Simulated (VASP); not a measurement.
# Sc (Pm-3m) in VASP: further runs

Runs on Sc. Level: PBEsol. Tasks: single point, relaxation of cell and atoms.

Everything below comes from runs of VASP 6.6.1. Logs are shortened: lines on timing, memory, paths and dates and some standing lists are left out, and cuts for length are marked.

## 1. The cell of the first run

The structure is cubic, space group Pm-3m (No. 221). Conventional cell: a = 2.792 Å, b = 2.792 Å, c = 2.792 Å, α = 90.00°, β = 90.00°, γ = 90.00°. Sc (site symmetry m-3m) has 6 Sc at 2.79 Å within 3.7 Å.

This isn't the form of Sc at room conditions, which is hcp.

## 2. Single point, PBEsol

The input, INCAR:

```
ALGO = Normal
EDIFF = 1E-6
ENCUT = 500
GGA = PS
GGA_COMPAT = F
ISIF = 2
ISMEAR = -1
LASPH = T
LCHARG = F
LREAL = F
LWAVE = F
NBANDS = 12
NELM = 120
PREC = Accurate
SIGMA = 0.1
```

The input, KPOINTS:

```
k-points
0
Gamma
  13 13 13
```

The input, POSCAR:

```
Sc
1.0
    2.7916097886      0.0000000000      0.0000000000
    0.0000000000      2.7916097886      0.0000000000
    0.0000000000      0.0000000000      2.7916097886
Sc
1
Direct
    0.0000000000      0.0000000000      0.0000000000
```

Potentials or basis: VASP PAW PBE potentials, release 64 (Sc_sv).

The run is started by

```
$ cat potpaw_PBE.64/Sc_sv/POTCAR > POTCAR
$ mpirun -np 1 vasp_std > vasp.out
```

OUTCAR:

```text
EDIFF = 1E-6
   ENCUT = 500
   GGA = PS
   ISIF = 2
   ISMEAR = -1
   LASPH = T
   LREAL = F
   NELM = 120
   PREC = Accurate

 ion  position               nearest neighbor table
   1  0.000  0.000  0.000-

  LATTYP: Found a simple cubic cell.
 ALAT       =     2.7916097886

  Lattice vectors:

 A1 = (   2.7916097886,   0.0000000000,   0.0000000000)
 A2 = (   0.0000000000,   2.7916097886,   0.0000000000)
 A3 = (   0.0000000000,   0.0000000000,   2.7916097886)

Analysis of symmetry for initial positions (statically):
=====================================================================
 Subroutine PRICEL returns:
 Original cell was already a primitive cell.

 Routine SETGRP: Setting up the symmetry group for a
 simple cubic supercell.

 Subroutine GETGRP returns: Found 48 space group operations
 (whereof 48 operations were pure point group operations)
 out of a pool of 48 trial point group operations.

The static configuration has the point symmetry O_h .

Analysis of symmetry for dynamics (positions and initial velocities):
=====================================================================
 Subroutine PRICEL returns:
 Original cell was already a primitive cell.

 Routine SETGRP: Setting up the symmetry group for a
 simple cubic supercell.

 Subroutine GETGRP returns: Found 48 space group operations
 (whereof 48 operations were pure point group operations)
 out of a pool of 48 trial point group operations.

The dynamic configuration has the point symmetry O_h .

 Subroutine INISYM returns: Found 48 space group operations
 (whereof 48 operations are pure point group operations),
 and found     1 'primitive' translations

----------------------------------------------------------------------------------------

                                     Primitive cell

  volume of cell :      21.7553

  direct lattice vectors                    reciprocal lattice vectors
     2.791609789  0.000000000  0.000000000     0.358216254  0.000000000  0.000000000
     0.000000000  2.791609789  0.000000000     0.000000000  0.358216254  0.000000000
     0.000000000  0.000000000  2.791609789     0.000000000  0.000000000  0.358216254

  length of vectors
     2.791609789  2.791609789  2.791609789     0.358216254  0.358216254  0.358216254

  position of ions in fractional coordinates (direct lattice)
     0.000000000  0.000000000  0.000000000

  ion indices of the primitive-cell ions
   primitive index   ion index
                 1           1

----------------------------------------------------------------------------------------

 KPOINTS: k-points

Automatic generation of k-mesh.
 Grid dimensions read from file:
 generate k-points for:   13   13   13

 Generating k-lattice:

  Cartesian coordinates                     Fractional coordinates (reciprocal lattice)
     0.027555096  0.000000000  0.000000000     0.076923077  0.000000000  0.000000000
     0.000000000  0.027555096  0.000000000     0.000000000  0.076923077  0.000000000
     0.000000000  0.000000000  0.027555096     0.000000000  0.000000000  0.076923077

  Length of vectors
     0.027555096  0.027555096  0.027555096

  Shift w.r.t. Gamma in fractional coordinates (k-lattice)
     0.000000000  0.000000000  0.000000000

 Subroutine IBZKPT returns following result:
 ===========================================

 Found     84 irreducible k-points:

 Following reciprocal coordinates:
            Coordinates               Weight
  0.000000  0.000000  0.000000      1.000000
  0.076923  0.000000  0.000000      6.000000
  0.153846  0.000000  0.000000      6.000000
  0.230769  0.000000  0.000000      6.000000
  0.307692  0.000000  0.000000      6.000000
  0.384615  0.000000  0.000000      6.000000
[... 16 lines left out ...]
  0.307692  0.307692  0.000000     12.000000
  0.384615  0.307692  0.000000     24.000000
 [... further k-points ...]
   k-points           NKPTS =     84   k-points in BZ     NKDIM =     84   number of bands    NBANDS=     12
   number of dos      NEDOS =    301   number of ions     NIONS =      1
   total plane-waves  NPLWV =   8000
   dimension x,y,z NGX =    20 NGY =   20 NGZ =   20
   dimension x,y,z NGXF=    40 NGYF=   40 NGZF=   40
   ions per type =               1
   NGX,Y,Z   is equivalent  to a cutoff of  11.91, 11.91, 11.91 a.u.
   NGXF,Y,Z  is equivalent  to a cutoff of  23.82, 23.82, 23.82 a.u.
 SYSTEM =  unknown system
   PREC   = accura    normal or accurate (medium, high low for compatibility)
   ISTART =      0    job   : 0-new  1-cont  2-samecut
   ICHARG =      2    charge: 1-file 2-atom 10-const
   ISPIN  =      1    spin polarized calculation?
   LNONCOLLINEAR =      F non collinear calculations
   LSORBIT =      F    spin-orbit coupling
   LASPH  =      T    aspherical Exc in radial PAW
   ENCUT  =  500.0 eV  36.75 Ry    6.06 a.u.   5.09  5.09  5.09*2*pi/ulx,y,z
   NELM   =    120;   NELMIN=  2; NELMDL= -5     # of ELM steps
   EDIFF  = 0.1E-05   stopping-criterion for ELM
   LREAL  =      F    real-space projection
[... 7 lines left out ...]
   TEBEG  =    0.0;   TEEND  =   0.0 temperature during run
   PSTRESS=    0.0 pullay stress
   NELECT =      11.0000    total number of electrons
   NUPDOWN=      -1.0000    fix difference up-down
   EMIN   =  10.00;   EMAX   =-10.00  energy-range for DOS
   EFERMI =   0.00;   METHOD = LEGACY
   ISMEAR =    -1;   SIGMA  =   0.10  broadening in eV -4-tet -1-fermi 0-gaus
   EFERMI_NEDOS =   21; number of points for ismear=-14 and -15
   IALGO  =     38    algorithm
   IMIX   =      4    mixing-type and parameters
     AMIX     =   0.40;   BMIX     =  1.00
     AMIX_MAG =   1.60;   BMIX_MAG =  1.00
  volume/ion in A,a.u.               =      21.76       146.81
  Fermi-wavevector in a.u.,A,eV,Ry     =   1.304220  2.464619 23.143388  1.700991
  Thomas-Fermi vector in A             =   2.435171
   LORBIT       =      0    0 simple, 1 ext, 2 COOP (PROOUT), +10 PAW based schemes
   GGA     = PS    functional components
   LHFCALC =     F    Hartree Fock is set to
   AEXX    =    0.0000 exact exchange contribution
   IVDW    =     0    specifies the selected vdW correction
   LEPSILON=     F    determine dielectric tensor
   LRPA    =     F    only Hartree local field effects (RPA)
 non-spin polarized calculation
  energy-cutoff  :      500.00
  volume of cell :       21.76
 maximum number of plane-waves:       565
   NGX = 11   NGY = 11   NGZ = 11

 number of electron      10.9999997 magnetization

 Free energy of the ion-electron system (eV)
  ---------------------------------------------------
  ext. energy  EPLUGINS =         0.00000000
  ---------------------------------------------------
  free energy    TOTEN  =        -5.82709216 eV

  energy without entropy =       -5.74961945  energy(sigma->0) =       -5.78835581

 E-fermi :   4.4607     XC(G=0): -10.4474

 val. band max:        4.4592733273   @ k =   0.3846   0.0769   0.0000
 cond. band min:       4.4628811935   @ k =   0.4615   0.4615   0.3077
 fundamental gap:      0.0036078662
 Fermi energy:         4.4606862485

 k-point     1 :       0.0000    0.0000    0.0000
  band No.  band energies     occupation
      1     -44.6904      2.00000
      2     -22.9637      2.00000
      3     -22.9637      2.00000
      4     -22.9637      2.00000
      5      -0.8562      2.00000
      6       3.7468      1.99841
      7       3.7468      1.99841
      8       9.0539      0.00000
      9       9.0539      0.00000
     10       9.0539      0.00000
     11      18.3872      0.00000
     12      18.3872      0.00000

 k-point     2 :       0.0769    0.0000    0.0000
  band No.  band energies     occupation
      1     -44.6833      2.00000
      2     -23.0186      2.00000
      3     -22.9592      2.00000
      4     -22.9592      2.00000
      5      -0.7143      2.00000
      6       3.7856      1.99766
      7       3.8497      1.99557
      8       8.9095      0.00000
      9       8.9095      0.00000
     10       9.0642      0.00000
     11      17.4257      0.00000
     12      18.6307      0.00000

 k-point     3 :       0.1538    0.0000    0.0000
  band No.  band energies     occupation
      1     -44.6631      2.00000
      2     -23.1683      2.00000
      3     -22.9462      2.00000
      4     -22.9462      2.00000
      5      -0.3067      2.00000
      6       3.8955      1.99300
      7       4.1284      1.93042
      8       8.5368      0.00000
      9       8.5368      0.00000
     10       9.0928      0.00000
     11      15.6985      0.00000
     12      19.3031      0.00000

 k-point     4 :       0.2308    0.0000    0.0000
  band No.  band energies     occupation
      1     -44.6346      2.00000
      2     -23.3745      2.00000
      3     -22.9280      2.00000
      4     -22.9280      2.00000
      5       0.3194      2.00000
      6       4.0566      1.96546
      7       4.4808      0.89984
      8       8.0651      0.00000
      9       8.0651      0.00000
     10       9.1336      0.00000
     11      14.0743      0.00000
     12      20.2818      0.00000

 k-point     5 :       0.3077    0.0000    0.0000
  band No.  band energies     occupation
      1     -44.6041      2.00000
      2     -23.5876      2.00000
      3     -22.9085      2.00000
      4     -22.9085      2.00000
      5       1.1009      2.00000
      6       4.2364      1.80814
      7       4.7178      0.14199
      8       7.6159      0.00000
      9       7.6159      0.00000
     10       9.1773      0.00000
     11      12.8466      0.00000
     12      20.2616      0.00000

 k-point     6 :       0.3846    0.0000    0.0000
  band No.  band energies     occupation
      1     -44.5787      2.00000
      2     -23.7601      2.00000
      3     -22.8923      2.00000
      4     -22.8923      2.00000
      5       1.9555      2.00000
      6       4.3931      1.32559
      7       4.6321      0.30532
      8       7.2744      0.00000
      9       7.2744      0.00000
     10       9.2138      0.00000
     11      12.1528      0.00000
     12      19.5764      0.00000

 k-point     7 :       0.4615    0.0000    0.0000
  band No.  band energies     occupation
      1     -44.5643      2.00000
      2     -23.8560      2.00000
      3     -22.8831      2.00000
      4     -22.8831      2.00000
      5       2.6997      2.00000
      6       4.2602      1.76270
      7       4.4851      0.87872
      8       7.0919      0.00000
      9       7.0919      0.00000
     10       9.2346      0.00000
     11      11.9116      0.00000
     12      19.2034      0.00000

 k-point     8 :       0.0769    0.0769    0.0000
  band No.  band energies     occupation
      1     -44.6760      2.00000
      2     -23.0175      2.00000
      3     -23.0099      2.00000
      4     -22.9546      2.00000
      5      -0.5738      2.00000
      6       3.8554      1.99531
      7       3.9232      1.99078
      8       8.7568      0.00000
      9       8.8862      0.00000
     10       8.9572      0.00000
     11      17.6175      0.00000
     12      17.6544      0.00000
[... 166 lines left out ...]
 k-point    20 :       0.3077    0.2308    0.0000
  band No.  band energies     occupation
      1     -44.5501      2.00000
      2     -23.5347      2.00000
      3     -23.2994      2.00000
      4     -22.8743      2.00000
      5       1.9423      2.00000
      6       4.4135      1.23147
      7       5.5959      0.00002
      8       6.9805      0.00000
      9       7.7672      0.00000
     10       8.3235      0.00000
     11      13.5225      0.00000
     12      16.4054      0.00000

 k-point    21 :       0.3846    0.2308    0.0000
  band No.  band energies     occupation
      1     -44.5252      2.00000
      2     -23.7018      2.00000
      3     -23.2783      2.00000
      4     -22.8585      2.00000
      5       2.5613      2.00000
      6       4.2522      1.77881
      7       5.6276      0.00002
      8       7.4039      0.00000
      9       7.4561      0.00000
     10       8.3752      0.00000
     11      12.4268      0.00000
     12      17.1460      0.00000

 k-point    22 :       0.4615    0.2308    0.0000
  band No.  band energies     occupation
      1     -44.5111      2.00000
      2     -23.7949      2.00000
      3     -23.2662      2.00000
      4     -22.8496      2.00000
      5       3.0653      2.00000
      6       3.9732      1.98485
      7       5.6067      0.00002
      8       7.2854      0.00000
      9       7.8145      0.00000
     10       8.4086      0.00000
     11      11.7825      0.00000
     12      17.8049      0.00000

 k-point    23 :       0.3077    0.3077    0.0000
  band No.  band energies     occupation
      1     -44.5206      2.00000
      2     -23.5186      2.00000
      3     -23.4900      2.00000
      4     -22.8556      2.00000
      5       2.3324      2.00000
      6       4.3416      1.53369
      7       6.2995      0.00000
      8       6.9564      0.00000
      9       7.7867      0.00000
     10       7.9861      0.00000
     11      13.2074      0.00000
     12      15.8184      0.00000

 k-point    24 :       0.3846    0.3077    0.0000
  band No.  band energies     occupation
      1     -44.4960      2.00000
      2     -23.6701      2.00000
      3     -23.4792      2.00000
      4     -22.8402      2.00000
      5       2.5938      2.00000
      6       4.3077      1.64383
      7       6.5568      0.00000
      8       7.5538      0.00000
      9       7.5558      0.00000
     10       7.9783      0.00000
     11      12.3129      0.00000
     12      16.1540      0.00000

 [... further k-points ...]

------------------------ aborting loop because EDIFF is reached ----------------------------------------

  FORCE on cell =-STRESS in cart. coord.  units (eV):
  Direction    XX          YY          ZZ          XY          YZ          ZX
  --------------------------------------------------------------------------------------
  -------------------------------------------------------------------------------------
  Total        0.8118600      0.8118600      0.8118600      0.0000000     -0.0000000      0.0000000
  in kB       59.7898648     59.7898648     59.7898648      0.0000000     -0.0000000      0.0000000
  external PRESSURE =      59.7898648 kB  Pullay stress =       0.0000000 kB

 VOLUME and BASIS-vectors are now :
 -----------------------------------------------------------------------------
  energy-cutoff  :      500.00
  volume of cell :       21.76
      direct lattice vectors                 reciprocal lattice vectors
     2.791609789  0.000000000  0.000000000     0.358216254  0.000000000  0.000000000
     0.000000000  2.791609789  0.000000000     0.000000000  0.358216254  0.000000000
     0.000000000  0.000000000  2.791609789     0.000000000  0.000000000  0.358216254

 POSITION                                       TOTAL-FORCE (eV/Angst)
 -----------------------------------------------------------------------------------
      0.00000      0.00000      0.00000         0.000000      0.000000      0.000000
 -----------------------------------------------------------------------------------
    total drift:                               -0.000000      0.000000      0.000000

  FREE ENERGIE OF THE ION-ELECTRON SYSTEM (eV)
  ---------------------------------------------------
  free  energy   TOTEN  =        -5.8270921592 eV

  energy  without entropy=       -5.7496194511  energy(sigma->0) =       -5.78835581
```

Wall time 15 s (1 thread of Intel Xeon (Emerald Rapids), shared host); peak memory 0.14 GiB.

What came out:

```yaml
Free_energy: -5.8271 eV
Pressure: 6.0 GPa
Band_gap_on_the_k_mesh: zero (an odd number of electrons rules out a gap without spin polarisation)
```

Caveat: the cell stands under pressure; the PAW data sets were made with another functional, which shifts forces and pressure a little.

## 3. Relaxation of cell and atoms, PBEsol, target pressure 5.9 GPa, at which the enthalpy is minimised

The input, INCAR:

```
SYSTEM = Sc
PREC = Accurate ; ENCUT = 500
EDIFF = 1E-7 ; ISMEAR = -1
SIGMA = 0.1 ; LREAL = .FALSE.
LASPH = .TRUE. ; NELM = 120
ALGO = Normal ; ISIF = 3
LWAVE = .FALSE. ; LCHARG = .FALSE.
GGA = PS ; IBRION = 2
NSW = 32 ; EDIFFG = -0.005
PSTRESS = 59.0 ; GGA_COMPAT = .FALSE.
NELMIN = 4
```

The input, KPOINTS:

```
regular mesh
0
G
  13 13 13
  0 0 0
```

The input, POSCAR:

```
Sc
1.0
    2.7924104607      0.0000000000      0.0000000000
    0.0000000000      2.7924104607      0.0000000000
    0.0000000000      0.0000000000      2.7924104607
Sc
1
Direct
    0.0000000000      0.0000000000      0.0000000000
```

Potentials or basis: VASP PAW PBE potentials, release 64 (Sc_sv).

The run is started by

```
$ cat potpaw_PBE.64/Sc_sv/POTCAR > POTCAR
$ mpirun -np 1 vasp_std > vasp.out
```

Run time: 15 s. Hardware: 1 thread of Intel Xeon 8481C, shared host; peak memory 0.13 GiB.

Results (log left out):

| Property | Result |
| --- | --- |
| Free energy | -5.8284 eV |
| Relaxed volume | 21.79 Å³/atom |
| Relaxed cell | a = 2.793 Å, b = 2.793 Å, c = 2.793 Å, α = 90.00°, β = 90.00°, γ = 90.00° |
| Space group after relaxing (to 0.1 Å) | Pm-3m (No. 221) |
| Energy change on relaxing (the run minimises the enthalpy) | -0.6 meV/atom |
| Ionic steps | 2 |
| Pressure after relaxing | 5.9 GPa |
| Band gap on the k mesh | zero (an odd number of electrons rules out a gap without spin polarisation) |

Step by step:
```
step  energy change (eV)  largest force (eV/Å)  pressure (GPa)  volume (Å³)
   1              0.0000                0.0000            5.94        21.77
   2             -0.0006                0.0000            5.90        21.79
```

Final structure:
```
Sc
1.0
     2.79314    0.00000    0.00000
     0.00000    2.79314    0.00000
     0.00000    0.00000    2.79314
Sc
1
Direct
  0.00000 0.00000 0.00000
```

Levels at points of the mesh, in eV from the Fermi level:
```csv
k point,band 1,band 2,band 3,band 4,band 5,band 6,band 7,band 8,band 9
"(0.00, 0.00, 0.00)",-49.15,-27.43,-27.43,-27.43,-5.31,-0.71,-0.71,4.59,4.59
```

Caveat: the cell is relaxed towards a set pressure, so the run minimises the enthalpy, not the energy; the PAW data sets were made with another functional, which shifts forces and pressure a little.

(Part 1 of 2 ends here.)
